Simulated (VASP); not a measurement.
A run of VASP 6.6.1 is set up as follows.

The input INCAR:

```
PREC = Accurate ; ENCUT = 520
EDIFF = 1E-6 ; ISMEAR = 0
SIGMA = 0.1 ; LREAL = False
LASPH = True ; NELM = 80
ALGO = Fast ; ISIF = 2
LWAVE = False ; LCHARG = True
GGA = PE ; LELF = True
LVHAR = True ; NBANDS = 34
```

The input KPOINTS:

```
Automatic mesh
0
Gamma
  12 12 12
```

The input POSCAR:

```
CoW3
1.0
    0.0000000000      3.0992573649      3.0992573649
    3.0992573649      0.0000000000      3.0992573649
    3.0992573649      3.0992573649      0.0000000000
W Co
3 1
Direct
    0.2500000000      0.2500000000      0.2500000000
    0.7500000000      0.7500000000      0.7500000000
    0.5000000000      0.5000000000      0.5000000000
    0.0000000000      0.0000000000      0.0000000000
```

Potentials or basis: VASP PAW PBE potentials, release 64 (W_sv, Co).

The run is started by

```sh
$ cat potpaw_PBE.64/W_sv/POTCAR potpaw_PBE.64/Co/POTCAR > POTCAR
$ mpirun -np 1 vasp_std > vasp.out
```

Task: Estimate the band gap on the k mesh.

Result: Zero (an odd number of electrons rules out a gap without spin polarisation).

Task: What does it give for the pressure?

Result: 0.4 GPa.

Caveat: spin-orbit coupling is left out, which moves the levels of the heavy elements; the run has no spin polarisation. Spin polarisation is off, so any magnetic state and its effect on volume and gap are missing.

The PBE single point behind this (4 atoms in its input) needed 2.9 min of wall time on one MPI rank of AMD EPYC 9R45 (Zen 5). The host was shared, so the time is rough.
